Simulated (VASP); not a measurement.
# KZnI3 (R3) in VASP: single point with PBE

Aim: the single point of KZnI3 with PBE.

All numbers are computed with VASP 6.6.1; they aren't measurements. Logs are shortened: lines on timing, memory, paths and dates and some standing lists are left out, and cuts for length are marked.

### 1 The cell of the first run

It takes space group R3 (No. 146, trigonal). Conventional cell: a = 8.050 Å, b = 8.050 Å, c = 14.640 Å, α = 90.00°, β = 90.00°, γ = 120.00°. Within 4.8 Å of K (site symmetry 3) lie 6 I at 3.68 Å. Within 3.4 Å of Zn (site symmetry 3) lie 3 I at 2.55 Å. Within 3.4 Å of I (site symmetry 1) lie 1 Zn at 2.55 Å.

### 2 Single point, PBE (54.77 Å³/atom)

Input file INCAR:

```
SYSTEM = KZnI3
PREC = Accurate
ENCUT = 520
EDIFF = 1E-6
ISMEAR = 0
SIGMA = 0.02
LREAL = .FALSE.
LASPH = .TRUE.
NELM = 100
ALGO = Normal
ISIF = 2
LWAVE = .FALSE.
LCHARG = .FALSE.
GGA = PE
NBANDS = 29
```

Input file KPOINTS:

```
Automatic mesh
0
G
  6 6 6
  0 0 0
```

Input file POSCAR:

```
KZnI3
1.0
    4.0248000021      2.3237193646      4.8799027579
   -4.0248000021      2.3237193646      4.8799027579
    0.0000000000     -4.6474387293      4.8799027578
K Zn I
1 1 3
Direct
   -0.0056014691     -0.0056014691     -0.0056014691
    0.4937470134      0.4937470134      0.4937470134
    0.4950798876      0.8092927112      0.1763818470
    0.1763818470      0.4950798876      0.8092927112
    0.8092927112      0.1763818470      0.4950798876
```

Potentials or basis: VASP PAW PBE potentials, release 64 (K_sv, Zn, I).

Command:

```sh
cat potpaw_PBE.64/K_sv/POTCAR potpaw_PBE.64/Zn/POTCAR potpaw_PBE.64/I/POTCAR > POTCAR
mpirun -np 1 vasp_std > vasp.out
```

OUTCAR:

```text
SYSTEM = KZnI3
   PREC = Accurate
   ENCUT = 520
   EDIFF = 1E-6
   ISMEAR = 0
   LREAL = .FALSE.
   LASPH = .TRUE.
   NELM = 100
   ISIF = 2
   GGA = PE

 ion  position               nearest neighbor table
   1  0.994  0.994  0.994-   5 3.68   3 3.68   4 3.68   5 3.68   4 3.68   3 3.68
   2  0.494  0.494  0.494-   3 2.55   4 2.55   5 2.55
   3  0.495  0.809  0.176-   2 2.55   1 3.68   1 3.68
   4  0.176  0.495  0.809-   2 2.55   1 3.68   1 3.68
   5  0.809  0.176  0.495-   2 2.55   1 3.68   1 3.68

  LATTYP: Found a trigonal (rhomboedric) cell.
 ALAT       =     6.7388528452
 COS(alpha) =     0.2865777350

  Lattice vectors:

 A1 = (   4.0248000021,   2.3237193646,   4.8799027579)
 A2 = (  -4.0248000021,   2.3237193646,   4.8799027579)
 A3 = (   0.0000000000,  -4.6474387293,   4.8799027578)

Analysis of symmetry for initial positions (statically):
=====================================================================
 Subroutine PRICEL returns:
 Original cell was already a primitive cell.

 Routine SETGRP: Setting up the symmetry group for a
 trigonal (rhombohedral) supercell.

 Subroutine GETGRP returns: Found  3 space group operations
 (whereof  3 operations were pure point group operations)
 out of a pool of 12 trial point group operations.

The static configuration has the point symmetry C_3 .

Analysis of symmetry for dynamics (positions and initial velocities):
=====================================================================
 Subroutine PRICEL returns:
 Original cell was already a primitive cell.

 Routine SETGRP: Setting up the symmetry group for a
 trigonal (rhombohedral) supercell.

 Subroutine GETGRP returns: Found  3 space group operations
 (whereof  3 operations were pure point group operations)
 out of a pool of 12 trial point group operations.

The dynamic configuration has the point symmetry C_3 .

 Subroutine INISYM returns: Found  3 space group operations
 (whereof  3 operations are pure point group operations),
 and found     1 'primitive' translations

----------------------------------------------------------------------------------------

                                     Primitive cell

  volume of cell :     273.8359

  direct lattice vectors                    reciprocal lattice vectors
     4.024800002  2.323719365  4.879902758     0.124229775  0.071724094  0.068307372
    -4.024800002  2.323719365  4.879902758    -0.124229775  0.071724094  0.068307372
     0.000000000 -4.647438729  4.879902758     0.000000000 -0.143448188  0.068307372

  length of vectors
     6.738852845  6.738852845  6.738852845     0.158881339  0.158881339  0.158881339

  position of ions in fractional coordinates (direct lattice)
     0.994398531  0.994398531  0.994398531
     0.493747013  0.493747013  0.493747013
     0.495079888  0.809292711  0.176381847
     0.176381847  0.495079888  0.809292711
     0.809292711  0.176381847  0.495079888

  ion indices of the primitive-cell ions
   primitive index   ion index
                 1           1
                 2           2
                 3           3
                 4           4
                 5           5

----------------------------------------------------------------------------------------

 KPOINTS: Automatic mesh

Automatic generation of k-mesh.
 Grid dimensions read from file:
 generate k-points for:    6    6    6

 Generating k-lattice:

  Cartesian coordinates                     Fractional coordinates (reciprocal lattice)
     0.020704963  0.011954016  0.011384562     0.166666667  0.000000000  0.000000000
    -0.020704963  0.011954016  0.011384562     0.000000000  0.166666667  0.000000000
     0.000000000 -0.023908031  0.011384562     0.000000000  0.000000000  0.166666667

  Length of vectors
     0.026480223  0.026480223  0.026480223

  Shift w.r.t. Gamma in fractional coordinates (k-lattice)
     0.000000000  0.000000000  0.000000000

 Subroutine IBZKPT returns following result:
 ===========================================

 Found     40 irreducible k-points:

 Following reciprocal coordinates:
            Coordinates               Weight
  0.000000  0.000000  0.000000      1.000000
  0.166667  0.000000  0.000000      6.000000
  0.333333  0.000000  0.000000      6.000000
  0.500000  0.000000  0.000000      3.000000
  0.166667  0.166667  0.000000      6.000000
  0.333333  0.166667  0.000000      6.000000
[... 16 lines left out ...]
  0.333333  0.333333  0.166667      6.000000
  0.500000  0.333333  0.166667      6.000000
 [... further k-points ...]
   k-points           NKPTS =     40   k-points in BZ     NKDIM =     40   number of bands    NBANDS=     29
   number of dos      NEDOS =    301   number of ions     NIONS =      5
   total plane-waves  NPLWV = 125000
   dimension x,y,z NGX =    50 NGY =   50 NGZ =   50
   dimension x,y,z NGXF=   100 NGYF=  100 NGZF=  100
   ions per type =               1   1   3
   NGX,Y,Z   is equivalent  to a cutoff of  12.33, 12.33, 12.33 a.u.
   NGXF,Y,Z  is equivalent  to a cutoff of  24.67, 24.67, 24.67 a.u.
 SYSTEM =  KZnI3
   PREC   = accura    normal or accurate (medium, high low for compatibility)
   ISTART =      0    job   : 0-new  1-cont  2-samecut
   ICHARG =      2    charge: 1-file 2-atom 10-const
   ISPIN  =      1    spin polarized calculation?
   LNONCOLLINEAR =      F non collinear calculations
   LSORBIT =      F    spin-orbit coupling
   LASPH  =      T    aspherical Exc in radial PAW
   ENCUT  =  520.0 eV  38.22 Ry    6.18 a.u.  12.53 12.53 12.53*2*pi/ulx,y,z
   NELM   =    100;   NELMIN=  2; NELMDL= -5     # of ELM steps
   EDIFF  = 0.1E-05   stopping-criterion for ELM
   LREAL  =      F    real-space projection
   EDIFFG = 0.1E-04   stopping-criterion for IOM
   NSW    =      0    number of steps for IOM
   IBRION =     -1    ionic relax: 0-MD 1-quasi-New 2-CG
   NFREE  =      0    steps in history (QN), initial steepest desc. (CG)
   ISIF   =      2    stress and relaxation
   ISYM   =      2    0-nonsym 1-usesym 2-fastsym
   POTIM  = 0.5000    time-step for ionic-motion
   TEBEG  =    0.0;   TEEND  =   0.0 temperature during run
   PSTRESS=    0.0 pullay stress
   NELECT =      42.0000    total number of electrons
   NUPDOWN=      -1.0000    fix difference up-down
   EMIN   =  10.00;   EMAX   =-10.00  energy-range for DOS
   EFERMI =   0.00;   METHOD = LEGACY
   ISMEAR =     0;   SIGMA  =   0.02  broadening in eV -4-tet -1-fermi 0-gaus
   EFERMI_NEDOS =   21; number of points for ismear=-14 and -15
   IALGO  =     38    algorithm
   IMIX   =      4    mixing-type and parameters
     AMIX     =   0.40;   BMIX     =  1.00
     AMIX_MAG =   1.60;   BMIX_MAG =  1.00
  volume/ion in A,a.u.               =      54.77       369.59
  Fermi-wavevector in a.u.,A,eV,Ry     =   0.876317  1.655999 10.448337  0.767931
  Thomas-Fermi vector in A             =   1.996110
   LORBIT       =      0    0 simple, 1 ext, 2 COOP (PROOUT), +10 PAW based schemes
   GGA     = PE    functional components
   LHFCALC =     F    Hartree Fock is set to
   AEXX    =    0.0000 exact exchange contribution
   IVDW    =     0    specifies the selected vdW correction
   LEPSILON=     F    determine dielectric tensor
   LRPA    =     F    only Hartree local field effects (RPA)
 non-spin polarized calculation
 Gauss-broadening in eV      SIGMA  =   0.02
  energy-cutoff  :      520.00
  volume of cell :      273.84
 maximum number of plane-waves:      7394
   NGX = 25   NGY = 25   NGZ = 25

 number of electron      41.9999984 magnetization

 Free energy of the ion-electron system (eV)
  ---------------------------------------------------
  ext. energy  EPLUGINS =         0.00000000
  ---------------------------------------------------
  free energy    TOTEN  =       -11.34037820 eV

  energy without entropy =      -11.34037820  energy(sigma->0) =      -11.34037820

 E-fermi :  -1.1770     XC(G=0):  -6.2768

 val. band max:       -1.2778768917   @ k =   0.3333   0.3333   0.3333
 cond. band min:       1.9459158981   @ k =   0.0000   0.0000   0.0000
 fundamental gap:      3.2237927899
 Fermi energy:        -1.1769877207

 k-point     1 :       0.0000    0.0000    0.0000
  band No.  band energies     occupation
      1     -30.3812      2.00000
      2     -13.8719      2.00000
      3     -13.8719      2.00000
      4     -13.8474      2.00000
      5     -12.4413      2.00000
      6     -12.1175      2.00000
[... 21 lines left out ...]
     28       5.6786      0.00000
     29       5.6786      0.00000

 k-point     2 :       0.1667    0.0000    0.0000
  band No.  band energies     occupation
      1     -30.3812      2.00000
      2     -13.8749      2.00000
      3     -13.8706      2.00000
      4     -13.8491      2.00000
      5     -12.4223      2.00000
      6     -12.1318      2.00000
[... 21 lines left out ...]
     28       5.6283      0.00000
     29       5.8261      0.00000

 k-point     3 :       0.3333    0.0000    0.0000
  band No.  band energies     occupation
      1     -30.3812      2.00000
      2     -13.8793      2.00000
      3     -13.8698      2.00000
      4     -13.8517      2.00000
      5     -12.3768      2.00000
      6     -12.1670      2.00000
[... 21 lines left out ...]
     28       5.5226      0.00000
     29       5.8378      0.00000

 k-point     4 :       0.5000    0.0000    0.0000
  band No.  band energies     occupation
      1     -30.3812      2.00000
      2     -13.8817      2.00000
      3     -13.8695      2.00000
      4     -13.8527      2.00000
      5     -12.3465      2.00000
      6     -12.1922      2.00000
[... 597 lines left out ...]
     28       5.5564      0.00000
     29       6.0578      0.00000

 k-point    23 :       0.3333    0.3333    0.1667
  band No.  band energies     occupation
      1     -30.3811      2.00000
      2     -13.8809      2.00000
      3     -13.8710      2.00000
      4     -13.8602      2.00000
      5     -12.3849      2.00000
      6     -12.1376      2.00000
[... 21 lines left out ...]
     28       5.6713      0.00000
     29       5.9168      0.00000

 k-point    24 :       0.5000    0.3333    0.1667
  band No.  band energies     occupation
      1     -30.3811      2.00000
      2     -13.8808      2.00000
      3     -13.8734      2.00000
      4     -13.8606      2.00000
      5     -12.3598      2.00000
      6     -12.1525      2.00000
[... 21 lines left out ...]
     28       5.6839      0.00000
     29       5.8722      0.00000

 [... further k-points ...]
[... 5 lines left out ...]
  --------------------------------------------------------------------------------------
  -------------------------------------------------------------------------------------
  Total       -0.2360743     -0.2360743     -0.2422405     -0.0000000     -0.0000000      0.0000000
  in kB       -1.3812395     -1.3812395     -1.4173166     -0.0000001     -0.0000000      0.0000000
  external PRESSURE =      -1.3932652 kB  Pullay stress =       0.0000000 kB

 VOLUME and BASIS-vectors are now :
 -----------------------------------------------------------------------------
  energy-cutoff  :      520.00
  volume of cell :      273.84
      direct lattice vectors                 reciprocal lattice vectors
     4.024800002  2.323719365  4.879902758     0.124229775  0.071724094  0.068307372
    -4.024800002  2.323719365  4.879902758    -0.124229775  0.071724094  0.068307372
     0.000000000 -4.647438729  4.879902758     0.000000000 -0.143448188  0.068307372

 POSITION                                       TOTAL-FORCE (eV/Angst)
 -----------------------------------------------------------------------------------
      0.00000     -0.00000     14.55770        -0.000000      0.000000     -0.000256
      0.00000     -0.00000      7.22831        -0.000000      0.000000     -0.001770
     -1.26464      2.21127      7.22594        -0.003306      0.005117      0.000675
     -1.28270     -2.20085      7.22594        -0.002778     -0.005421      0.000675
      2.54734     -0.01042      7.22594         0.006084      0.000304      0.000675
 -----------------------------------------------------------------------------------
    total drift:                               -0.000000     -0.000001     -0.001223

  FREE ENERGIE OF THE ION-ELECTRON SYSTEM (eV)
  ---------------------------------------------------
  free  energy   TOTEN  =       -11.3403781958 eV

  energy  without entropy=      -11.3403781958  energy(sigma->0) =      -11.34037820
```

Run time: 2.6 min. Hardware: 1 thread of Intel Xeon 6975P-C (Granite Rapids), shared host; peak memory 0.55 GiB.

What came out:

```
Free energy            : -11.3404 eV
Pressure               : -0.1 GPa
Largest force          : 0.006 eV/Å
Band gap on the k mesh : 3.22 eV (least direct gap 3.32 eV)
```

Forces on the atoms (eV/Å):
```
K    0.000  0.000  0.000
Zn   0.000  0.000 -0.002
I   -0.003  0.005  0.001
I   -0.003 -0.005  0.001
I    0.006  0.000  0.001
```

Levels at points of the mesh, in eV from the valence-band top:
| k point | band 19 | band 20 | band 21 | band 22 | band 23 | band 24 |
| --- | --- | --- | --- | --- | --- | --- |
| (0.00, 0.00, 0.00) | -0.51 | -0.10 | -0.10 | 3.22 | 4.56 | 5.28 |
| (0.50, 0.00, 0.00) | -0.56 | -0.34 | -0.19 | 3.85 | 4.48 | 5.37 |
| (0.50, 0.50, 0.00) | -0.43 | -0.26 | -0.13 | 3.85 | 4.77 | 5.45 |
| (0.50, 0.50, 0.50) | -0.41 | -0.05 | -0.05 | 3.86 | 5.02 | 6.61 |

Caveat: spin-orbit coupling is left out, which moves the levels of the heavy elements. A k mesh can miss the band edges.
